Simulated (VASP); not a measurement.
# Be (P6_3/mmc) in VASP: a series of runs

Be is run at these levels: PBE; tasks: single point.

All numbers are computed with VASP 6.6.1; they aren't measurements. Logs are shortened: lines on timing, memory, paths and dates and some standing lists are left out, and cuts for length are marked.

## 1. The cell of the first run

It takes space group P6_3/mmc (No. 194, hexagonal). The conventional cell has a = 2.265 Å, b = 2.265 Å, c = 3.558 Å, α = 90.00°, β = 90.00°, γ = 120.00°. Be (site symmetry -6m2) has 12 Be at 2.21 to 2.27 Å within 2.9 Å.

## 2. Single point, PBE

Contents of INCAR:

```
  PREC = Accurate
  ENCUT = 600
  EDIFF = 1E-6
  ISMEAR = -1
  SIGMA = 0.1
  LREAL = F
  LASPH = T
  NELM = 120
  ALGO = Normal
  ISIF = 2
  LWAVE = F
  LCHARG = T
  GGA = PE
  LELF = T
  LVHAR = T
  NBANDS = 9
  GGA_COMPAT = F
```

Contents of KPOINTS:

```
Automatic mesh
0
Gamma
  16 16 9
```

Contents of POSCAR:

```
Be
1.0
    2.2654376027      0.0000000000      0.0000000000
   -1.1327188014      1.9619265146      0.0000000000
    0.0000000000      0.0000000000      3.5583568285
Be
2
Direct
    0.3333333333      0.6666666667      0.2500000000
    0.6666666667      0.3333333333      0.7500000000
```

Potentials or basis: VASP PAW PBE potentials, release 64 (Be).

On the command line:

```bash
$ cat potpaw_PBE.64/Be/POTCAR > POTCAR
$ mpirun -np 1 vasp_std > vasp.out
```

OUTCAR:

```text
PREC = Accurate
   ENCUT = 600
   EDIFF = 1E-6
   ISMEAR = -1
   LREAL = F
   LASPH = T
   NELM = 120
   ISIF = 2
   GGA = PE

 ion  position               nearest neighbor table
   1  0.333  0.667  0.250-   2 2.21   2 2.21   2 2.21   2 2.21   2 2.21   2 2.21
   2  0.667  0.333  0.750-   1 2.21   1 2.21   1 2.21   1 2.21   1 2.21   1 2.21

  LATTYP: Found a hexagonal cell.
 ALAT       =     2.2654376027
 C/A-ratio  =     1.5707150019

  Lattice vectors:

 A1 = (   2.2654376027,   0.0000000000,   0.0000000000)
 A2 = (  -1.1327188014,   1.9619265146,   0.0000000000)
 A3 = (   0.0000000000,   0.0000000000,   3.5583568285)

Analysis of symmetry for initial positions (statically):
=====================================================================
 Subroutine PRICEL returns:
 Original cell was already a primitive cell.

 Routine SETGRP: Setting up the symmetry group for a
 hexagonal supercell.

 Subroutine GETGRP returns: Found 24 space group operations
 (whereof 12 operations were pure point group operations)
 out of a pool of 24 trial point group operations.

The static configuration has the point symmetry D_3d.
 The point group associated with its full space group is D_6h.

Analysis of symmetry for dynamics (positions and initial velocities):
=====================================================================
 Subroutine PRICEL returns:
 Original cell was already a primitive cell.

 Routine SETGRP: Setting up the symmetry group for a
 hexagonal supercell.

 Subroutine GETGRP returns: Found 24 space group operations
 (whereof 12 operations were pure point group operations)
 out of a pool of 24 trial point group operations.

The dynamic configuration has the point symmetry D_3d.
 The point group associated with its full space group is D_6h.

 Subroutine INISYM returns: Found 24 space group operations
 (whereof 12 operations are pure point group operations),
 and found     1 'primitive' translations

----------------------------------------------------------------------------------------

                                     Primitive cell

  volume of cell :      15.8156

  direct lattice vectors                    reciprocal lattice vectors
     2.265437603  0.000000000  0.000000000     0.441415821  0.254851543  0.000000000
    -1.132718801  1.961926515  0.000000000     0.000000000  0.509703087  0.000000000
     0.000000000  0.000000000  3.558356829     0.000000000  0.000000000  0.281028589

  length of vectors
     2.265437603  2.265437603  3.558356829     0.509703087  0.509703087  0.281028589

  position of ions in fractional coordinates (direct lattice)
     0.333333333  0.666666667  0.250000000
     0.666666667  0.333333333  0.750000000

  ion indices of the primitive-cell ions
   primitive index   ion index
                 1           1
                 2           2

----------------------------------------------------------------------------------------

 KPOINTS: Automatic mesh

Automatic generation of k-mesh.
 Grid dimensions read from file:
 generate k-points for:   16   16    9

 Generating k-lattice:

  Cartesian coordinates                     Fractional coordinates (reciprocal lattice)
     0.027588489  0.015928221  0.000000000     0.062500000  0.000000000  0.000000000
     0.000000000  0.031856443  0.000000000     0.000000000  0.062500000  0.000000000
     0.000000000  0.000000000  0.031225399     0.000000000  0.000000000  0.111111111

  Length of vectors
     0.031856443  0.031856443  0.031225399

  Shift w.r.t. Gamma in fractional coordinates (k-lattice)
     0.000000000  0.000000000  0.000000000

 Subroutine IBZKPT returns following result:
 ===========================================

 Found    150 irreducible k-points:

 Following reciprocal coordinates:
            Coordinates               Weight
  0.000000  0.000000  0.000000      1.000000
  0.062500  0.000000  0.000000      6.000000
  0.125000  0.000000  0.000000      6.000000
  0.187500  0.000000  0.000000      6.000000
  0.250000  0.000000  0.000000      6.000000
  0.312500  0.000000  0.000000      6.000000
[... 16 lines left out ...]
  0.187500  0.187500  0.000000      6.000000
  0.250000  0.187500  0.000000     12.000000
 [... further k-points ...]
   k-points           NKPTS =    150   k-points in BZ     NKDIM =    150   number of bands    NBANDS=      9
   number of dos      NEDOS =    301   number of ions     NIONS =      2
   total plane-waves  NPLWV =   9072
   dimension x,y,z NGX =    18 NGY =   18 NGZ =   28
   dimension x,y,z NGXF=    36 NGYF=   36 NGZF=   56
   ions per type =               2
   NGX,Y,Z   is equivalent  to a cutoff of  13.21, 13.21, 13.08 a.u.
   NGXF,Y,Z  is equivalent  to a cutoff of  26.42, 26.42, 26.16 a.u.
 SYSTEM =  unknown system
   PREC   = accura    normal or accurate (medium, high low for compatibility)
   ISTART =      0    job   : 0-new  1-cont  2-samecut
   ICHARG =      2    charge: 1-file 2-atom 10-const
   ISPIN  =      1    spin polarized calculation?
   LNONCOLLINEAR =      F non collinear calculations
   LSORBIT =      F    spin-orbit coupling
   LASPH  =      T    aspherical Exc in radial PAW
   ENCUT  =  600.0 eV  44.10 Ry    6.64 a.u.   4.52  4.52  7.11*2*pi/ulx,y,z
   NELM   =    120;   NELMIN=  2; NELMDL= -5     # of ELM steps
   EDIFF  = 0.1E-05   stopping-criterion for ELM
   LREAL  =      F    real-space projection
   EDIFFG = 0.1E-04   stopping-criterion for IOM
   NSW    =      0    number of steps for IOM
   IBRION =     -1    ionic relax: 0-MD 1-quasi-New 2-CG
   NFREE  =      0    steps in history (QN), initial steepest desc. (CG)
   ISIF   =      2    stress and relaxation
   ISYM   =      2    0-nonsym 1-usesym 2-fastsym
   POTIM  = 0.5000    time-step for ionic-motion
   TEBEG  =    0.0;   TEEND  =   0.0 temperature during run
   PSTRESS=    0.0 pullay stress
   NELECT =       4.0000    total number of electrons
   NUPDOWN=      -1.0000    fix difference up-down
   EMIN   =  10.00;   EMAX   =-10.00  energy-range for DOS
   EFERMI =   0.00;   METHOD = LEGACY
   ISMEAR =    -1;   SIGMA  =   0.10  broadening in eV -4-tet -1-fermi 0-gaus
   EFERMI_NEDOS =   21; number of points for ismear=-14 and -15
   IALGO  =     38    algorithm
   IMIX   =      4    mixing-type and parameters
     AMIX     =   0.40;   BMIX     =  1.00
     AMIX_MAG =   1.60;   BMIX_MAG =  1.00
  volume/ion in A,a.u.               =       7.91        53.36
  Fermi-wavevector in a.u.,A,eV,Ry     =   1.035301  1.956436 14.583385  1.071849
  Thomas-Fermi vector in A             =   2.169638
   LORBIT       =      0    0 simple, 1 ext, 2 COOP (PROOUT), +10 PAW based schemes
   GGA     = PE    functional components
   LHFCALC =     F    Hartree Fock is set to
   AEXX    =    0.0000 exact exchange contribution
   IVDW    =     0    specifies the selected vdW correction
   LEPSILON=     F    determine dielectric tensor
   LRPA    =     F    only Hartree local field effects (RPA)
 non-spin polarized calculation
  energy-cutoff  :      600.00
  volume of cell :       15.82
 maximum number of plane-waves:       548
   NGX =  9   NGY =  9   NGZ = 15

 number of electron       4.0000000 magnetization

 Free energy of the ion-electron system (eV)
  ---------------------------------------------------
  ext. energy  EPLUGINS =         0.00000000
  ---------------------------------------------------
  free energy    TOTEN  =        -7.54010684 eV

  energy without entropy =       -7.53700419  energy(sigma->0) =       -7.53855552

 E-fermi :   6.9816     XC(G=0): -10.6048

 val. band max:        6.6735962279   @ k =   0.3125   0.3125   0.3333
 cond. band min:       6.9828123086   @ k =   0.3125   0.1250   0.0000
 fundamental gap:      0.3092160807
 Fermi energy:         6.9815867043

 k-point     1 :       0.0000    0.0000    0.0000
  band No.  band energies     occupation
      1      -4.3268      2.00000
      2       2.6063      2.00000
      3       8.1772      0.00001
      4      22.9663      0.00000
      5      22.9663      0.00000
      6      25.8265      0.00000
      7      25.8265      0.00000
      8      27.9962      0.00000
      9      34.0933      0.00000

 k-point     2 :       0.0625    0.0000    0.0000
  band No.  band energies     occupation
      1      -4.2147      2.00000
      2       2.7532      2.00000
      3       8.2101      0.00001
      4      22.0465      0.00000
      5      22.2842      0.00000
      6      25.8366      0.00000
      7      26.1812      0.00000
      8      27.7777      0.00000
      9      32.3814      0.00000

 k-point     3 :       0.1250    0.0000    0.0000
  band No.  band energies     occupation
      1      -3.8779      2.00000
      2       3.1933      2.00000
      3       8.2988      0.00000
      4      19.8984      0.00000
      5      20.9943      0.00000
      6      25.7504      0.00000
      7      26.4332      0.00000
      8      26.9904      0.00000
      9      29.9330      0.00000

 k-point     4 :       0.1875    0.0000    0.0000
  band No.  band energies     occupation
      1      -3.3163      2.00000
      2       3.9248      2.00000
      3       8.3975      0.00000
      4      17.3932      0.00000
      5      19.6884      0.00000
      6      25.2230      0.00000
      7      25.3555      0.00000
      8      26.1420      0.00000
      9      27.7391      0.00000
[... 205 lines left out ...]
 k-point    22 :       0.4375    0.1250    0.0000
  band No.  band energies     occupation
      1       2.4280      2.00000
      2       4.2025      2.00000
      3      11.0959      0.00000
      4      12.4238      0.00000
      5      13.8200      0.00000
      6      13.8464      0.00000
      7      19.5958      0.00000
      8      23.1366      0.00000
      9      25.1620      0.00000

 k-point    23 :       0.1875    0.1875    0.0000
  band No.  band energies     occupation
      1      -1.2857      2.00000
      2       6.5308      1.97819
      3       8.4912      0.00000
      4      12.5257      0.00000
      5      15.5078      0.00000
      6      21.0038      0.00000
      7      22.8902      0.00000
      8      23.4975      0.00000
      9      25.8899      0.00000

 k-point    24 :       0.2500    0.1875    0.0000
  band No.  band energies     occupation
      1      -0.1581      2.00000
      2       7.9496      0.00012
      3       8.0441      0.00005
      4      10.8701      0.00000
      5      14.6886      0.00000
      6      18.9336      0.00000
      7      21.7650      0.00000
      8      22.9025      0.00000
      9      24.1039      0.00000

 [... further k-points ...]

------------------------ aborting loop because EDIFF is reached ----------------------------------------

  FORCE on cell =-STRESS in cart. coord.  units (eV):
  Direction    XX          YY          ZZ          XY          YZ          ZX
  --------------------------------------------------------------------------------------
  -------------------------------------------------------------------------------------
  Total        0.0172902      0.0172902      0.0215935     -0.0000000      0.0000000      0.0000000
  in kB        1.7515657      1.7515657      2.1875088     -0.0000000      0.0000000      0.0000000
  external PRESSURE =       1.8968801 kB  Pullay stress =       0.0000000 kB

 VOLUME and BASIS-vectors are now :
 -----------------------------------------------------------------------------
  energy-cutoff  :      600.00
  volume of cell :       15.82
      direct lattice vectors                 reciprocal lattice vectors
     2.265437603  0.000000000  0.000000000     0.441415821  0.254851543  0.000000000
    -1.132718801  1.961926515  0.000000000     0.000000000  0.509703087  0.000000000
     0.000000000  0.000000000  3.558356829     0.000000000  0.000000000  0.281028589

 POSITION                                       TOTAL-FORCE (eV/Angst)
 -----------------------------------------------------------------------------------
     -0.00000      1.30795      0.88959         0.000000     -0.000000      0.000000
      1.13272      0.65398      2.66877        -0.000000      0.000000      0.000000
 -----------------------------------------------------------------------------------
    total drift:                                0.000000     -0.000000      0.000000

  FREE ENERGIE OF THE ION-ELECTRON SYSTEM (eV)
  ---------------------------------------------------
  free  energy   TOTEN  =        -7.5401068445 eV

  energy  without entropy=       -7.5370041924  energy(sigma->0) =       -7.53855552
```

Run time: 33 s. Hardware: 1 thread of Intel Xeon 8481C, shared host; peak memory 0.13 GiB.

Results:

```
Free energy            : -7.5401 eV
Pressure               : 0.2 GPa
Band gap on the k mesh : zero (bands 2 and 3 overlap by 1.60 eV)
```

## 3. Single point, PBE

Contents of INCAR:

```
SYSTEM = Be
  ALGO = Normal
  EDIFF = 1E-6
  ENCUT = 600
  GGA = PE
  GGA_COMPAT = .False.
  ISIF = 2
  ISMEAR = -1
  LASPH = .True.
  LCHARG = .False.
  LREAL = .False.
  LWAVE = .False.
  NBANDS = 9
  NELM = 120
  PREC = Accurate
  SIGMA = 0.1
```

Contents of KPOINTS:

```
k-points
0
Gamma
  26 26 15
  0 0 0
```

POSCAR is that of step 2.

Potentials or basis: VASP PAW PBE potentials, release 64 (Be).

On the command line:

```bash
$ cat potpaw_PBE.64/Be/POTCAR > POTCAR
$ mpirun -np 1 vasp_std > vasp.out
```

OUTCAR:

```text
SYSTEM = Be
   EDIFF = 1E-6
   ENCUT = 600
   GGA = PE
   ISIF = 2
   ISMEAR = -1
   LASPH = .True.
   LREAL = .False.
   NELM = 120
   PREC = Accurate

 ion  position               nearest neighbor table
   1  0.333  0.667  0.250-   2 2.21   2 2.21   2 2.21   2 2.21   2 2.21   2 2.21
   2  0.667  0.333  0.750-   1 2.21   1 2.21   1 2.21   1 2.21   1 2.21   1 2.21

  LATTYP: Found a hexagonal cell.
 ALAT       =     2.2654376027
 C/A-ratio  =     1.5707150019

  Lattice vectors:

[... 476 lines left out ...]
------------------------ aborting loop because EDIFF is reached ----------------------------------------

  FORCE on cell =-STRESS in cart. coord.  units (eV):
  Direction    XX          YY          ZZ          XY          YZ          ZX
  --------------------------------------------------------------------------------------
  -------------------------------------------------------------------------------------
  Total       -0.0209514     -0.0209514      0.0944832      0.0000000      0.0000000      0.0000000
  in kB       -2.1224617     -2.1224617      9.5715139      0.0000000      0.0000000      0.0000000
  external PRESSURE =       1.7755301 kB  Pullay stress =       0.0000000 kB

 VOLUME and BASIS-vectors are now :
 -----------------------------------------------------------------------------
  energy-cutoff  :      600.00
  volume of cell :       15.82
      direct lattice vectors                 reciprocal lattice vectors
     2.265437603  0.000000000  0.000000000     0.441415821  0.254851543  0.000000000
    -1.132718801  1.961926515  0.000000000     0.000000000  0.509703087  0.000000000
     0.000000000  0.000000000  3.558356829     0.000000000  0.000000000  0.281028589

 POSITION                                       TOTAL-FORCE (eV/Angst)
 -----------------------------------------------------------------------------------
     -0.00000      1.30795      0.88959        -0.000000      0.000000      0.000000
      1.13272      0.65398      2.66877         0.000000     -0.000000      0.000000
 -----------------------------------------------------------------------------------
    total drift:                                0.000000     -0.000000      0.000000

  FREE ENERGIE OF THE ION-ELECTRON SYSTEM (eV)
  ---------------------------------------------------
  free  energy   TOTEN  =        -7.5376822592 eV

  energy  without entropy=       -7.5346200879  energy(sigma->0) =       -7.53615117
```

OSZICAR:

```text
N       E                     dE             d eps       ncg     rms          rms(c)
DAV:   1    -0.202861999354E+01   -0.20286E+01   -0.19270E+03 10120   0.410E+02
DAV:   2    -0.753541564958E+01   -0.55068E+01   -0.53486E+01 15126   0.607E+01
DAV:   3    -0.760217628557E+01   -0.66761E-01   -0.66090E-01 11595   0.447E+00
DAV:   4    -0.760228015949E+01   -0.10387E-03   -0.10387E-03 12539   0.183E-01
DAV:   5    -0.760228022205E+01   -0.62560E-07   -0.62295E-07 11381   0.421E-03    0.121E+00
DAV:   6    -0.755611640842E+01    0.46164E-01   -0.60357E-03 11034   0.799E-01    0.744E-01
DAV:   7    -0.753770477278E+01    0.18412E-01   -0.65644E-03 11142   0.832E-01    0.279E-02
DAV:   8    -0.753768351116E+01    0.21262E-04   -0.15862E-05 11030   0.324E-02    0.952E-03
DAV:   9    -0.753768243643E+01    0.10747E-05   -0.28045E-06 11587   0.145E-02    0.107E-03
DAV:  10    -0.753768225922E+01    0.17721E-06   -0.44803E-09  6401   0.559E-04
   1 F= -.75376823E+01 E0= -.75361512E+01  d E =-.306217E-02
```

stdout:

```text
POSCAR found type information on POSCAR Be
 POSCAR found :  1 types and       2 ions
 scaLAPACK will be used
 LDA part: xc-table for (Slater+PW92), standard interpolation
 POSCAR, INCAR and KPOINTS ok, starting setup
 FFT: planning ... GRIDC
 FFT: planning ... GRID_SOFT
 FFT: planning ... GRID
 WAVECAR not read
 entering main loop
```

Wall time 53 s (1 thread of Intel Xeon 8481C, shared host); peak memory 0.19 GiB.

What came out:

```
Free energy            : -7.5377 eV
Pressure               : 0.2 GPa
Band gap on the k mesh : zero (bands 2 and 3 overlap by 1.70 eV)
```

The gap in the log of VASP goes by the Fermi energy; the results here count the filled bands.